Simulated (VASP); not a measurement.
# SnSe2 (P1) in VASP: a series of runs

SnSe2 is run at these levels: PBEsol; tasks: single point.

Program: VASP 6.6.1. These are calculated values, not measurements. Logs are shortened: lines on timing, memory, paths and dates and some standing lists are left out, and cuts for length are marked.

### Step 1. The cell of the first run

The typed cell holds 3 atoms: a = 3.811 Å, b = 3.811 Å, c = 6.137 Å, α = 90.00°, β = 90.00°, γ = 120.00°.

### Step 2. Single point, PBEsol (atom 2 (Se) moved by (-0.600, +0.000) A along x and z)

INCAR

```
PREC = Accurate
ENCUT = 520
EDIFF = 1E-6
ISMEAR = 0
SIGMA = 0.05
LREAL = False
LASPH = True
NELM = 100
ALGO = Normal
ISIF = 2
LWAVE = False
LCHARG = False
GGA = PS
NBANDS = 20
```

KPOINTS

```
Automatic mesh
0
Gamma
  12 12 6
```

POSCAR

```
SnSe2
1.0
    3.8109987816      0.0000000000      0.0000000000
   -1.9054993908      3.3004217586      0.0000000000
    0.0000000000      0.0000000000      6.1370000000
Sn Se
1 2
Direct
    0.0000000000      0.0000000000      0.0000000000
    0.1758942906      0.6666666667      0.2500000000
    0.6666666667      0.3333333333      0.7500000000
```

Potentials or basis: VASP PAW PBE potentials, release 64 (Sn_d, Se).

Run with:

```console
> cat potpaw_PBE.64/Sn_d/POTCAR potpaw_PBE.64/Se/POTCAR > POTCAR
> mpirun -np 1 vasp_std > vasp.out
```

OUTCAR:

```text
PREC = Accurate
   ENCUT = 520
   EDIFF = 1E-6
   ISMEAR = 0
   LREAL = False
   LASPH = True
   NELM = 100
   ISIF = 2
   GGA = PS

 ion  position               nearest neighbor table
   1  0.000  0.000  0.000-   2 2.30   3 2.68   3 2.68   3 2.68   2 2.75   2 3.14
   2  0.176  0.667  0.250-   1 2.30   1 2.75   1 3.14
   3  0.667  0.333  0.750-   1 2.68   1 2.68   1 2.68

  LATTYP: Found a hexagonal cell.
 ALAT       =     3.8109987816
 C/A-ratio  =     1.6103390087

  Lattice vectors:

 A1 = (   3.8109987816,   0.0000000000,   0.0000000000)
 A2 = (  -1.9054993908,   3.3004217586,   0.0000000000)
 A3 = (   0.0000000000,   0.0000000000,   6.1370000000)

Analysis of symmetry for initial positions (statically):
=====================================================================
 Subroutine PRICEL returns:
 Original cell was already a primitive cell.

 Routine SETGRP: Setting up the symmetry group for a
 hexagonal supercell.

 Subroutine GETGRP returns: Found  1 space group operations
 (whereof  1 operations were pure point group operations)
 out of a pool of 24 trial point group operations.

The static configuration has the point symmetry C_1 .

Analysis of symmetry for dynamics (positions and initial velocities):
=====================================================================
 Subroutine PRICEL returns:
 Original cell was already a primitive cell.

 Routine SETGRP: Setting up the symmetry group for a
 hexagonal supercell.

 Subroutine GETGRP returns: Found  1 space group operations
 (whereof  1 operations were pure point group operations)
 out of a pool of 24 trial point group operations.

The dynamic configuration has the point symmetry C_1 .

 Subroutine INISYM returns: Found  1 space group operations
 (whereof  1 operations are pure point group operations),
 and found     1 'primitive' translations

----------------------------------------------------------------------------------------

                                     Primitive cell

  volume of cell :      77.1906

  direct lattice vectors                    reciprocal lattice vectors
     3.810998782  0.000000000  0.000000000     0.262398405  0.151495789  0.000000000
    -1.905499391  3.300421759  0.000000000     0.000000000  0.302991579  0.000000000
     0.000000000  0.000000000  6.137000000     0.000000000  0.000000000  0.162946065

  length of vectors
     3.810998782  3.810998782  6.137000000     0.302991579  0.302991579  0.162946065

  position of ions in fractional coordinates (direct lattice)
     0.000000000  0.000000000  0.000000000
     0.175894291  0.666666667  0.250000000
     0.666666667  0.333333333  0.750000000

  ion indices of the primitive-cell ions
   primitive index   ion index
                 1           1
                 2           2
                 3           3

----------------------------------------------------------------------------------------

 KPOINTS: Automatic mesh

Automatic generation of k-mesh.
 Grid dimensions read from file:
 generate k-points for:   12   12    6

 Generating k-lattice:

  Cartesian coordinates                     Fractional coordinates (reciprocal lattice)
     0.021866534  0.012624649  0.000000000     0.083333333 -0.000000000  0.000000000
     0.000000000  0.025249298  0.000000000     0.000000000  0.083333333  0.000000000
     0.000000000  0.000000000  0.027157677     0.000000000  0.000000000  0.166666667

  Length of vectors
     0.025249298  0.025249298  0.027157677

  Shift w.r.t. Gamma in fractional coordinates (k-lattice)
     0.000000000  0.000000000  0.000000000

 Subroutine IBZKPT returns following result:
 ===========================================

 Found    436 irreducible k-points:

 Following reciprocal coordinates:
            Coordinates               Weight
  0.000000  0.000000  0.000000      1.000000
  0.083333  0.000000  0.000000      2.000000
  0.000000  0.083333  0.000000      2.000000
 -0.083333  0.083333  0.000000      2.000000
  0.166667  0.000000  0.000000      2.000000
  0.000000  0.166667  0.000000      2.000000
[... 16 lines left out ...]
  0.166667  0.083333  0.000000      2.000000
 -0.083333  0.250000  0.000000      2.000000
 [... further k-points ...]
   k-points           NKPTS =    436   k-points in BZ     NKDIM =    436   number of bands    NBANDS=     20
   number of dos      NEDOS =    301   number of ions     NIONS =      3
   total plane-waves  NPLWV =  37632
   dimension x,y,z NGX =    28 NGY =   28 NGZ =   48
   dimension x,y,z NGXF=    56 NGYF=   56 NGZF=   96
   ions per type =               1   2
   NGX,Y,Z   is equivalent  to a cutoff of  12.21, 12.21, 13.00 a.u.
   NGXF,Y,Z  is equivalent  to a cutoff of  24.43, 24.43, 26.01 a.u.
 SYSTEM =  unknown system
   PREC   = accura    normal or accurate (medium, high low for compatibility)
   ISTART =      0    job   : 0-new  1-cont  2-samecut
   ICHARG =      2    charge: 1-file 2-atom 10-const
   ISPIN  =      1    spin polarized calculation?
   LNONCOLLINEAR =      F non collinear calculations
   LSORBIT =      F    spin-orbit coupling
   LASPH  =      T    aspherical Exc in radial PAW
   ENCUT  =  520.0 eV  38.22 Ry    6.18 a.u.   7.09  7.09 11.41*2*pi/ulx,y,z
   NELM   =    100;   NELMIN=  2; NELMDL= -5     # of ELM steps
   EDIFF  = 0.1E-05   stopping-criterion for ELM
   LREAL  =      F    real-space projection
   EDIFFG = 0.1E-04   stopping-criterion for IOM
   NSW    =      0    number of steps for IOM
   IBRION =     -1    ionic relax: 0-MD 1-quasi-New 2-CG
   NFREE  =      0    steps in history (QN), initial steepest desc. (CG)
   ISIF   =      2    stress and relaxation
   ISYM   =      2    0-nonsym 1-usesym 2-fastsym
   POTIM  = 0.5000    time-step for ionic-motion
   TEBEG  =    0.0;   TEEND  =   0.0 temperature during run
   PSTRESS=    0.0 pullay stress
   NELECT =      26.0000    total number of electrons
   NUPDOWN=      -1.0000    fix difference up-down
   EMIN   =  10.00;   EMAX   =-10.00  energy-range for DOS
   EFERMI =   0.00;   METHOD = LEGACY
   ISMEAR =     0;   SIGMA  =   0.05  broadening in eV -4-tet -1-fermi 0-gaus
   EFERMI_NEDOS =   21; number of points for ismear=-14 and -15
   IALGO  =     38    algorithm
   IMIX   =      4    mixing-type and parameters
     AMIX     =   0.40;   BMIX     =  1.00
     AMIX_MAG =   1.60;   BMIX_MAG =  1.00
  volume/ion in A,a.u.               =      25.73       173.64
  Fermi-wavevector in a.u.,A,eV,Ry     =   1.139054  2.152501 17.652812  1.297445
  Thomas-Fermi vector in A             =   2.275758
   LORBIT       =      0    0 simple, 1 ext, 2 COOP (PROOUT), +10 PAW based schemes
   GGA     = PS    functional components
   LHFCALC =     F    Hartree Fock is set to
   AEXX    =    0.0000 exact exchange contribution
   IVDW    =     0    specifies the selected vdW correction
   LEPSILON=     F    determine dielectric tensor
   LRPA    =     F    only Hartree local field effects (RPA)
 non-spin polarized calculation
 Gauss-broadening in eV      SIGMA  =   0.05
  energy-cutoff  :      520.00
  volume of cell :       77.19
 maximum number of plane-waves:      2109
   NGX = 15   NGY = 15   NGZ = 23

 number of electron      26.0000006 magnetization

 Free energy of the ion-electron system (eV)
  ---------------------------------------------------
  ext. energy  EPLUGINS =         0.00000000
  ---------------------------------------------------
  free energy    TOTEN  =       -12.21076260 eV

  energy without entropy =      -12.21065678  energy(sigma->0) =      -12.21070969

 E-fermi :   4.4340     XC(G=0):  -9.6193

 val. band max:        4.3960739207   @ k =   0.5000  -0.0000   0.5000
 cond. band min:       4.4404835661   @ k =   0.0000   0.0000   0.0000
 fundamental gap:      0.0444096454
 Fermi energy:         4.4340099319

 k-point     1 :       0.0000    0.0000    0.0000
  band No.  band energies     occupation
      1     -17.3547      2.00000
      2     -17.2356      2.00000
      3     -17.2073      2.00000
      4     -17.1979      2.00000
      5     -17.1931      2.00000
      6     -10.1103      2.00000
[... 12 lines left out ...]
     19      12.7120      0.00000
     20      13.1805      0.00000

 k-point     2 :       0.0833    0.0000    0.0000
  band No.  band energies     occupation
      1     -17.3557      2.00000
      2     -17.2351      2.00000
      3     -17.2066      2.00000
      4     -17.1981      2.00000
      5     -17.1929      2.00000
      6     -10.0424      2.00000
[... 12 lines left out ...]
     19      12.7009      0.00000
     20      12.9343      0.00000

 k-point     3 :       0.0000    0.0833    0.0000
  band No.  band energies     occupation
      1     -17.3551      2.00000
      2     -17.2375      2.00000
      3     -17.2058      2.00000
      4     -17.1970      2.00000
      5     -17.1931      2.00000
      6     -10.0404      2.00000
[... 12 lines left out ...]
     19      12.2808      0.00000
     20      12.9792      0.00000

 k-point     4 :      -0.0833    0.0833    0.0000
  band No.  band energies     occupation
      1     -17.3587      2.00000
      2     -17.2329      2.00000
      3     -17.2053      2.00000
      4     -17.1987      2.00000
      5     -17.1928      2.00000
      6     -10.0439      2.00000
[... 12 lines left out ...]
     19      12.2465      0.00000
     20      13.1028      0.00000

 k-point     5 :       0.1667    0.0000    0.0000
  band No.  band energies     occupation
      1     -17.3591      2.00000
      2     -17.2354      2.00000
      3     -17.2046      2.00000
      4     -17.2001      2.00000
      5     -17.1887      2.00000
      6      -9.8436      2.00000
[... 12 lines left out ...]
     19      12.4130      0.00000
     20      12.9665      0.00000
[... 353 lines left out ...]
      6      -9.9078      2.00000
[... 12 lines left out ...]
     19      11.9393      0.00000
     20      13.0305      0.00000

 k-point    22 :      -0.1667    0.0833    0.0000
  band No.  band energies     occupation
      1     -17.3639      2.00000
      2     -17.2290      2.00000
      3     -17.2042      2.00000
      4     -17.1987      2.00000
      5     -17.1925      2.00000
      6      -9.9140      2.00000
[... 12 lines left out ...]
     19      12.1440      0.00000
     20      13.0248      0.00000

 k-point    23 :       0.1667    0.0833    0.0000
  band No.  band energies     occupation
      1     -17.3562      2.00000
      2     -17.2439      2.00000
      3     -17.2069      2.00000
      4     -17.1984      2.00000
      5     -17.1824      2.00000
      6      -9.6427      2.00000
[... 12 lines left out ...]
     19      12.2960      0.00000
     20      12.8635      0.00000

 k-point    24 :      -0.0833    0.2500    0.0000
  band No.  band energies     occupation
      1     -17.3688      2.00000
      2     -17.2396      2.00000
      3     -17.2050      2.00000
      4     -17.1960      2.00000
      5     -17.1789      2.00000
      6      -9.6439      2.00000
[... 12 lines left out ...]
     19      11.7060      0.00000
     20      13.4437      0.00000

 [... further k-points ...]

------------------------ aborting loop because EDIFF is reached ----------------------------------------

  FORCE on cell =-STRESS in cart. coord.  units (eV):
  Direction    XX          YY          ZZ          XY          YZ          ZX
  --------------------------------------------------------------------------------------
  -------------------------------------------------------------------------------------
  Total        2.3973927      2.3154377      5.8771789     -1.1198744     -2.0668208      3.9969475
  in kB       49.7605747     48.0595060    121.9874393    -23.2442498    -42.8991840     82.9611277
  external PRESSURE =      73.2691733 kB  Pullay stress =       0.0000000 kB

 VOLUME and BASIS-vectors are now :
 -----------------------------------------------------------------------------
  energy-cutoff  :      520.00
  volume of cell :       77.19
      direct lattice vectors                 reciprocal lattice vectors
     3.810998782  0.000000000  0.000000000     0.262398405  0.151495789  0.000000000
    -1.905499391  3.300421759  0.000000000     0.000000000  0.302991579  0.000000000
     0.000000000  0.000000000  6.137000000     0.000000000  0.000000000  0.162946065

 POSITION                                       TOTAL-FORCE (eV/Angst)
 -----------------------------------------------------------------------------------
      0.00000      0.00000      0.00000        -2.177304      1.811988     -2.252388
     -0.60000      2.20028      1.53425         2.544972     -1.543526      2.844326
      1.90550      1.10014      4.60275        -0.367667     -0.268462     -0.591938
 -----------------------------------------------------------------------------------
    total drift:                               -0.000196      0.000077     -0.000270

  FREE ENERGIE OF THE ION-ELECTRON SYSTEM (eV)
  ---------------------------------------------------
  free  energy   TOTEN  =       -12.2107625951 eV

  energy  without entropy=      -12.2106567850  energy(sigma->0) =      -12.21070969
```

It took 3 min on 1 thread of Intel Xeon 6975P-C (Granite Rapids), shared host; peak memory 0.69 GiB.

What came out:

* Free energy: -12.2108 eV
* Pressure: 7.3 GPa
* Largest force: 4.117 eV/Å
* Band gap on the k mesh: zero (bands 13 and 14 overlap by 0.04 eV)

Forces in eV/Å, atoms in the order of the input:
```
Sn  -2.177  1.812 -2.252
Se   2.545 -1.544  2.844
Se  -0.368 -0.268 -0.592
```

Stress tensor (GPa, compression positive):
```
 4.98 -2.32  8.30
-2.32  4.81 -4.29
 8.30 -4.29 12.20
```

Caveat: the cell differs from its parent crystal (atom 2 (Se) moved by (-0.600, +0.000) A along x and z); the stress differs along the axes, from 5 to 12 GPa; semilocal functionals underestimate gaps, and a narrow one can read as zero; the PAW data sets were made with another functional, which shifts forces and pressure a little; spin-orbit coupling is left out, which moves the levels of the heavy elements.

### Step 3. Single point, PBEsol (atom 2 (Se) moved by (-0.600, +0.600) A along x and z)

INCAR

```
SYSTEM = SnSe2
PREC     = Accurate       ! precision mode
ENCUT    = 520            ! plane-wave cutoff, eV
EDIFF    = 1E-6           ! SCF threshold, eV
ISMEAR   = 0              ! smearing method
SIGMA    = 0.05           ! smearing width, eV
LREAL    = .False.        ! projectors in reciprocal space
LASPH    = .True.         ! aspherical terms in the spheres
NELM     = 60             ! most SCF steps
ALGO     = Normal         ! electronic algorithm
ISIF     = 2              ! what is computed and relaxed
LWAVE    = .False.        ! write WAVECAR
LCHARG   = .True.         ! write CHGCAR
GGA      = PS             ! functional
LELF     = .True.         ! ELF
LVHAR    = .True.       
NBANDS   = 20             ! bands
```

KPOINTS

```
Automatic mesh
0
Gamma
  12 12 6
  0 0 0
```

Edit POSCAR of step 2 so:

```diff
@@ -9,3 +9,3 @@
     0.0000000000      0.0000000000      0.0000000000
-    0.1758942906      0.6666666667      0.2500000000
+    0.1758942906      0.6666666667      0.3477676389
     0.6666666667      0.3333333333      0.7500000000
```

Potentials or basis: VASP PAW PBE potentials, release 64 (Sn_d, Se).

Run with:

```console
> cat potpaw_PBE.64/Sn_d/POTCAR potpaw_PBE.64/Se/POTCAR > POTCAR
> mpirun -np 1 vasp_std > vasp.out
```

It took 3.7 min on 1 thread of Intel Xeon 6975P-C (Granite Rapids), shared host; peak memory 0.69 GiB.

The run converged. Its results:

| Item | Value |
| --- | --- |
| Free energy | -12.2042 eV |
| Pressure | -1.3 GPa |
| Largest force | 1.739 eV/Å |
| Band gap on the k mesh | zero (bands 13 and 14 overlap by 1.12 eV) |

Forces on the atoms (eV/Å):
```
Sn   0.076  0.173  1.729
Se   0.220 -0.084 -1.310
Se  -0.296 -0.089 -0.419
```

Stress tensor (GPa, compression positive):
```
 0.25  0.78  0.43
 0.78  0.14 -0.64
 0.43 -0.64 -4.23
```

Levels at points of the mesh, in eV from the Fermi level:
```tsv
k point	band 11	band 12	band 13	band 14	band 15	band 16
(0.00, 0.00, 0.00)	-0.83	-0.31	0.01	0.52	2.99	3.74
(0.50, 0.00, 0.00)	-3.09	-2.95	-0.38	0.99	2.70	3.94
(0.00, 0.50, 0.00)	-2.81	-2.76	-0.40	1.05	2.15	3.89
(0.50, 0.50, 0.00)	-2.95	-1.85	-0.18	0.40	1.74	3.61
(0.00, 0.00, 0.50)	-1.53	-0.07	0.31	1.74	2.74	3.74
(0.50, 0.00, 0.50)	-2.19	-1.13	-0.87	-0.64	1.49	3.61
(0.00, 0.50, 0.50)	-2.48	-1.51	-0.62	-0.13	2.28	3.33
(0.50, 0.50, 0.50)	-2.88	-2.15	-0.76	0.42	3.17	3.51
```

Caveat: the cell differs from its parent crystal (atom 2 (Se) moved by (-0.600, +0.600) A along x and z); the PAW data sets were made with another functional, which shifts forces and pressure a little; spin-orbit coupling is left out, which moves the levels of the heavy elements.

The gap in the log of VASP goes by the Fermi energy; the results here count the filled bands.